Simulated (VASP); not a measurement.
# SnB17N18 (a cell with a defect) in VASP: notebook

SnB17N18 (a cell with a defect) is run at these levels: PBE; tasks: single point.

All numbers are computed with VASP 6.6.1; they aren't measurements. Logs are shortened: lines on timing, memory, paths and dates and some standing lists are left out, and cuts for length are marked.

**1. The cell of the first run**

The cell holds a defect, 36 atoms: a = 7.465 Å, b = 7.465 Å, c = 6.495 Å, α = 90.00°, β = 90.00°, γ = 120.00°.

**2. Single point, PBE**

Input file INCAR:

```
SYSTEM = SnB17N18
PREC = Accurate ; ENCUT = 520
EDIFF = 1E-6 ; ISMEAR = -1
SIGMA = 0.01 ; LREAL = Auto
LASPH = .TRUE. ; NELM = 120
ALGO = Normal ; ISIF = 2
LWAVE = .FALSE. ; LCHARG = .FALSE.
GGA = PE ; NELECT = 156.0
NBANDS = 102 ; GGA_COMPAT = .FALSE.
```

Input file KPOINTS:

```
Automatic mesh
0
Gamma
  1 1 1
  0.25 0.25 0.25
```

Input file POSCAR:

```
SnB17N18
1.0
    7.4650312809      0.0000000000      0.0000000000
   -3.7325156404      6.4649067293      0.0000000000
    0.0000000000      0.0000000000      6.4954828800
B N Sn
17 18 1
Direct
    0.0031926117      0.1661269619      0.2325994856
    0.3268609062      0.1651861299      0.7857672022
    0.0024034349      0.4980254349      0.2234828604
    0.3272435346      0.5040248374      0.7695001355
    0.0023171943      0.8332833323      0.2280990359
    0.3291380983      0.8350212841      0.8094910290
    0.3359399035      0.1669503519      0.2276251317
    0.6602914731      0.1644620850      0.7952818693
    0.3358047970      0.4989287478      0.2269161278
    0.3361969854      0.8332021711      0.2533421328
    0.6598736650      0.8370485200      0.7677369862
    0.6714687695      0.1668317427      0.2247217752
    0.9955117234      0.1684037495      0.7569796775
    0.6707941190      0.4982413917      0.2358445597
    1.0000385548      0.5039491317      0.7957621643
    0.6703889552      0.8331526701      0.2271040059
    0.9986713659      0.8367862014      0.7853204292
    0.2178676889      0.2788741675      0.7561269664
    0.1138175992      0.0556527044      0.2348025564
    0.2196995610      0.6121290177      0.8090969318
    0.1135704178      0.3883227438      0.2348003040
    0.2178338582      0.9457093843      0.8050855466
    0.1123296545      0.7213866818      0.2492132553
    0.5411821224      0.2605412919      0.7915098362
    0.4482934318      0.0572110918      0.2496903510
    0.5386076329      0.6254065397      0.7333850024
    0.4429221555      0.3871608355      0.2067490256
    0.5521802016      0.9450839329      0.8085194369
    0.4472164467      0.7222249752      0.2445548760
    0.8848140882      0.2795338059      0.7677050270
    0.7809396269      0.0554349025      0.2347704508
    0.9034378667      0.6222441092      0.7921236510
    0.7835426189      0.3855483701      0.1955313203
    0.8849508079      0.9458169107      0.7539096504
    0.7823661649      0.7260670689      0.2068143861
    0.6738982563      0.4906694298      0.5852506832
```

Potentials or basis: VASP PAW PBE potentials, release 64 (B, N, Sn_d).

Started as:

```sh
$ cat potpaw_PBE.64/B/POTCAR potpaw_PBE.64/N/POTCAR potpaw_PBE.64/Sn_d/POTCAR > POTCAR
$ mpirun -np 1 vasp_std > vasp.out
```

OUTCAR:

```text
SYSTEM = SnB17N18
   PREC = Accurate
   ENCUT = 520
   EDIFF = 1E-6
   ISMEAR = -1
   LREAL = Auto
   LASPH = .TRUE.
   NELM = 120
   ISIF = 2
   GGA = PE
   NELECT = 156.0

 ion  position               nearest neighbor table
   1  0.003  0.166  0.233-  19 1.43  21 1.44  31 1.44
   2  0.327  0.165  0.786-  24 1.39  22 1.42  18 1.45  36 2.83
   3  0.002  0.498  0.223-  33 1.43  21 1.43  23 1.45
   4  0.327  0.504  0.770-  26 1.39  20 1.42  18 1.46  36 2.90
   5  0.002  0.833  0.228-  35 1.43  19 1.44  23 1.44
   6  0.329  0.835  0.809-  22 1.44  20 1.44  28 1.44
   7  0.336  0.167  0.228-  27 1.43  19 1.44  25 1.44
   8  0.660  0.164  0.795-  24 1.39  28 1.42  30 1.46  36 2.75
   9  0.336  0.499  0.227-  27 1.42  21 1.44  29 1.45
  10  0.336  0.833  0.253-  29 1.44  23 1.45  25 1.45
  11  0.660  0.837  0.768-  26 1.39  28 1.42  34 1.46  36 2.89
  12  0.671  0.167  0.225-  33 1.43  31 1.43  25 1.45
  13  0.996  0.168  0.757-  30 1.44  18 1.44  34 1.44
  14  0.671  0.498  0.236-  33 1.48  35 1.48  27 1.49  36 2.27
  15  0.000  0.504  0.796-  32 1.39  20 1.42  30 1.46  36 2.75
  16  0.670  0.833  0.227-  35 1.42  31 1.44  29 1.45
  17  0.999  0.837  0.785-  32 1.39  22 1.42  34 1.45  36 2.82
  18  0.218  0.279  0.756-  13 1.44   2 1.45   4 1.46
  19  0.114  0.056  0.235-   1 1.43   7 1.44   5 1.44
  20  0.220  0.612  0.809-   4 1.42  15 1.42   6 1.44
  21  0.114  0.388  0.235-   3 1.43   1 1.44   9 1.44
  22  0.218  0.946  0.805-  17 1.42   2 1.42   6 1.44
  23  0.112  0.721  0.249-   5 1.44  10 1.45   3 1.45
[... 10 lines left out ...]
  34  0.885  0.946  0.754-  13 1.44  17 1.45  11 1.46
  35  0.782  0.726  0.207-  16 1.42   5 1.43  14 1.48
  36  0.674  0.491  0.585-  26 1.99  32 2.01  24 2.01  14 2.27   8 2.75  15 2.75  17 2.82   2 2.83
                            11 2.89   4 2.90

  LATTYP: Found a hexagonal cell.
 ALAT       =     7.4650312809
 C/A-ratio  =     0.8701213211

  Lattice vectors:

 A1 = (   7.4650312809,   0.0000000000,   0.0000000000)
 A2 = (  -3.7325156404,   6.4649067293,   0.0000000000)
 A3 = (   0.0000000000,   0.0000000000,   6.4954828800)

Analysis of symmetry for initial positions (statically):
=====================================================================
 Subroutine PRICEL returns:
 Original cell was already a primitive cell.

 Routine SETGRP: Setting up the symmetry group for a
 hexagonal supercell.

 Subroutine GETGRP returns: Found  1 space group operations
 (whereof  1 operations were pure point group operations)
 out of a pool of 24 trial point group operations.

The static configuration has the point symmetry C_1 .

Analysis of symmetry for dynamics (positions and initial velocities):
=====================================================================
 Subroutine PRICEL returns:
 Original cell was already a primitive cell.

 Routine SETGRP: Setting up the symmetry group for a
 hexagonal supercell.

 Subroutine GETGRP returns: Found  1 space group operations
 (whereof  1 operations were pure point group operations)
 out of a pool of 24 trial point group operations.

The dynamic configuration has the point symmetry C_1 .

 Subroutine INISYM returns: Found  1 space group operations
 (whereof  1 operations are pure point group operations),
 and found     1 'primitive' translations

----------------------------------------------------------------------------------------

                                     Primitive cell

  volume of cell :     313.4768

  direct lattice vectors                    reciprocal lattice vectors
     7.465031281  0.000000000  0.000000000     0.133957912  0.077340636  0.000000000
    -3.732515640  6.464906729  0.000000000     0.000000000  0.154681273  0.000000000
     0.000000000  0.000000000  6.495482880     0.000000000  0.000000000  0.153953142

  length of vectors
     7.465031281  7.465031281  6.495482880     0.154681273  0.154681273  0.153953142

  position of ions in fractional coordinates (direct lattice)
     0.003192612  0.166126962  0.232599486
     0.326860906  0.165186130  0.785767202
     0.002403435  0.498025435  0.223482860
     0.327243535  0.504024837  0.769500136
     0.002317194  0.833283332  0.228099036
     0.329138098  0.835021284  0.809491029
[... 28 lines left out ...]
     0.782366165  0.726067069  0.206814386
     0.673898256  0.490669430  0.585250683

  ion indices of the primitive-cell ions
   primitive index   ion index
                 1           1
                 2           2
                 3           3
                 4           4
                 5           5
                 6           6
[... 28 lines left out ...]
                35          35
                36          36

----------------------------------------------------------------------------------------

 KPOINTS: Automatic mesh

Automatic generation of k-mesh.
 Grid dimensions read from file:
 generate k-points for:    1    1    1

 Generating k-lattice:

  Cartesian coordinates                     Fractional coordinates (reciprocal lattice)
     0.133957912  0.077340636  0.000000000     1.000000000  0.000000000  0.000000000
     0.000000000  0.154681273  0.000000000     0.000000000  1.000000000  0.000000000
     0.000000000  0.000000000  0.153953142     0.000000000  0.000000000  1.000000000

  Length of vectors
     0.154681273  0.154681273  0.153953142

  Shift w.r.t. Gamma in fractional coordinates (k-lattice)
     0.250000000  0.250000000  0.250000000

 Subroutine IBZKPT returns following result:
 ===========================================

 Found      6 irreducible k-points:

 Following reciprocal coordinates:
            Coordinates               Weight
  0.250000  0.250000  0.250000      2.000000
 -0.250000  0.500000  0.250000      2.000000
  0.500000  0.250000  0.250000      2.000000
 -0.250000 -0.250000  0.250000      2.000000
  0.250000  0.500000  0.250000      2.000000
  0.500000 -0.250000  0.250000      2.000000
   k-points           NKPTS =      6   k-points in BZ     NKDIM =      6   number of bands    NBANDS=    102
   number of dos      NEDOS =    301   number of ions     NIONS =     36
   total plane-waves  NPLWV = 150528
   dimension x,y,z NGX =    56 NGY =   56 NGZ =   48
   dimension x,y,z NGXF=   112 NGYF=  112 NGZF=   96
   ions per type =              17  18   1
   NGX,Y,Z   is equivalent  to a cutoff of  12.47, 12.47, 12.29 a.u.
   NGXF,Y,Z  is equivalent  to a cutoff of  24.94, 24.94, 24.57 a.u.
 SYSTEM =  SnB17N18
   PREC   = accura    normal or accurate (medium, high low for compatibility)
   ISTART =      0    job   : 0-new  1-cont  2-samecut
   ICHARG =      2    charge: 1-file 2-atom 10-const
   ISPIN  =      1    spin polarized calculation?
   LNONCOLLINEAR =      F non collinear calculations
   LSORBIT =      F    spin-orbit coupling
   LASPH  =      T    aspherical Exc in radial PAW
   ENCUT  =  520.0 eV  38.22 Ry    6.18 a.u.  13.88 13.88 12.08*2*pi/ulx,y,z
   NELM   =    120;   NELMIN=  2; NELMDL= -5     # of ELM steps
   EDIFF  = 0.1E-05   stopping-criterion for ELM
   LREAL  =      T    real-space projection
   EDIFFG = 0.1E-04   stopping-criterion for IOM
   NSW    =      0    number of steps for IOM
   IBRION =     -1    ionic relax: 0-MD 1-quasi-New 2-CG
   NFREE  =      0    steps in history (QN), initial steepest desc. (CG)
   ISIF   =      2    stress and relaxation
   ISYM   =      2    0-nonsym 1-usesym 2-fastsym
   POTIM  = 0.5000    time-step for ionic-motion
   TEBEG  =    0.0;   TEEND  =   0.0 temperature during run
   PSTRESS=    0.0 pullay stress
   NELECT =     156.0000    total number of electrons
   NUPDOWN=      -1.0000    fix difference up-down
   EMIN   =  10.00;   EMAX   =-10.00  energy-range for DOS
   EFERMI =   0.00;   METHOD = LEGACY
   ISMEAR =    -1;   SIGMA  =   0.01  broadening in eV -4-tet -1-fermi 0-gaus
   EFERMI_NEDOS =   21; number of points for ismear=-14 and -15
   IALGO  =     38    algorithm
   IMIX   =      4    mixing-type and parameters
     AMIX     =   0.40;   BMIX     =  1.00
     AMIX_MAG =   1.60;   BMIX_MAG =  1.00
  volume/ion in A,a.u.               =       8.71        58.76
  Fermi-wavevector in a.u.,A,eV,Ry     =   1.297322  2.451584 22.899223  1.683045
  Thomas-Fermi vector in A             =   2.428722
   LORBIT       =      0    0 simple, 1 ext, 2 COOP (PROOUT), +10 PAW based schemes
   GGA     = PE    functional components
   LHFCALC =     F    Hartree Fock is set to
   AEXX    =    0.0000 exact exchange contribution
   IVDW    =     0    specifies the selected vdW correction
   LEPSILON=     F    determine dielectric tensor
   LRPA    =     F    only Hartree local field effects (RPA)
 non-spin polarized calculation
  energy-cutoff  :      520.00
  volume of cell :      313.48
 maximum number of plane-waves:      8452
   NGX = 27   NGY = 27   NGZ = 25

 number of electron     156.0000000 magnetization

 Free energy of the ion-electron system (eV)
  ---------------------------------------------------
  ext. energy  EPLUGINS =         0.00000000
  ---------------------------------------------------
  free energy    TOTEN  =      -300.37500508 eV

  energy without entropy =     -300.37500508  energy(sigma->0) =     -300.37500508

 E-fermi :   5.0840     XC(G=0): -10.5950

 val. band max:        4.8322080779   @ k =   0.5000   0.2500   0.2500
 cond. band min:       7.3332836309   @ k =  -0.2500   0.5000   0.2500
 fundamental gap:      2.5010755530
 Fermi energy:         5.0840047681

 k-point     1 :       0.2500    0.2500    0.2500
  band No.  band energies     occupation
      1     -15.9403      2.00000
      2     -15.9221      2.00000
      3     -15.6403      2.00000
      4     -15.6253      2.00000
      5     -15.4972      2.00000
      6     -14.3722      2.00000
[... 82 lines left out ...]
     89       9.9387      0.00000
     90      10.1572      0.00000

 k-point     2 :      -0.2500    0.5000    0.2500
  band No.  band energies     occupation
      1     -15.9383      2.00000
      2     -15.9239      2.00000
      3     -15.6413      2.00000
      4     -15.6245      2.00000
      5     -15.4972      2.00000
      6     -14.3706      2.00000
[... 371 lines left out ...]
      6     -14.3742      2.00000
[... 82 lines left out ...]
     89       9.8226      0.00000
     90      10.2021      0.00000
 [bands above 90 left out]

------------------------ aborting loop because EDIFF is reached ----------------------------------------

  FORCE on cell =-STRESS in cart. coord.  units (eV):
  Direction    XX          YY          ZZ          XY          YZ          ZX
  --------------------------------------------------------------------------------------
  -------------------------------------------------------------------------------------
  Total       45.8790130     45.2863851     30.9563573     -0.3265540      0.4012283     -0.7019806
  in kB      234.4872917    231.4583751    158.2177104     -1.6690149      2.0506747     -3.5878177
  external PRESSURE =     208.0544591 kB  Pullay stress =       0.0000000 kB

 VOLUME and BASIS-vectors are now :
 -----------------------------------------------------------------------------
  energy-cutoff  :      520.00
  volume of cell :      313.48
      direct lattice vectors                 reciprocal lattice vectors
     7.465031281  0.000000000  0.000000000     0.133957912  0.077340636  0.000000000
    -3.732515640  6.464906729  0.000000000     0.000000000  0.154681273  0.000000000
     0.000000000  0.000000000  6.495482880     0.000000000  0.000000000  0.153953142

 POSITION                                       TOTAL-FORCE (eV/Angst)
 -----------------------------------------------------------------------------------
     -0.59624      1.07400      1.51085        -0.204503      0.112543     -0.004065
      1.82347      1.06791      5.10394         0.074283     -0.156840      0.038227
     -1.84095      3.21969      1.45163        -0.163402      0.098537      0.003999
      0.56160      3.25847      4.99827         0.237349     -0.103868     -0.104094
     -3.09295      5.38710      1.48161        -0.130503      0.117346     -0.001663
     -0.65970      5.39833      5.25804         0.177411     -0.083280     -0.015001
[... 28 lines left out ...]
      3.13033      4.69396      1.34336         0.035829     -0.078457      0.023804
      3.19924      3.17213      3.80149         0.020381     -0.012460      0.017718
 -----------------------------------------------------------------------------------
    total drift:                               -0.004630      0.006204      0.001072

  FREE ENERGIE OF THE ION-ELECTRON SYSTEM (eV)
  ---------------------------------------------------
  free  energy   TOTEN  =      -300.3750050815 eV

  energy  without entropy=     -300.3750050815  energy(sigma->0) =     -300.37500508
```

It took 13 min on 1 thread of Intel Xeon 8259CL, shared host; peak memory 0.44 GiB.

Results:

```yaml
Free_energy: -300.3750 eV
Largest_force: 0.313 eV/Å
```

Forces on the atoms (eV/Å):
```
B   -0.205  0.113 -0.004
B    0.074 -0.157  0.038
B   -0.163  0.099  0.004
B    0.237 -0.104 -0.104
B   -0.131  0.117 -0.002
B    0.177 -0.083 -0.015
B   -0.119  0.108  0.029
B    0.108 -0.073 -0.019
B   -0.149  0.075  0.002
B   -0.111  0.091  0.040
B    0.184 -0.137 -0.034
B   -0.166  0.099 -0.085
B    0.117 -0.088  0.025
B   -0.102  0.067 -0.010
B    0.182 -0.092 -0.011
B   -0.123  0.119 -0.008
B    0.112 -0.040  0.043
N   -0.096  0.086  0.016
N    0.160 -0.139  0.000
N   -0.296  0.100 -0.008
N    0.213 -0.093  0.000
N   -0.171  0.169 -0.020
N    0.150 -0.122  0.009
N    0.056  0.110 -0.032
N    0.087 -0.098  0.012
N   -0.149  0.081  0.105
N    0.126 -0.075 -0.023
N   -0.179  0.081 -0.030
N    0.123 -0.108 -0.005
N   -0.147  0.061 -0.018
N    0.202 -0.132  0.018
N   -0.122  0.043 -0.043
N    0.161 -0.073  0.043
N   -0.098  0.086  0.046
N    0.036 -0.078  0.024
Sn   0.020 -0.012  0.018
```

Caveat: the cell carries a net charge on a neutralising background, which shifts energy and pressure; the cell is charged against a uniform background, so pressure and absolute levels hang on convention; spin-orbit coupling is left out, which moves the levels of the heavy elements.

[end of part 1 of 3]
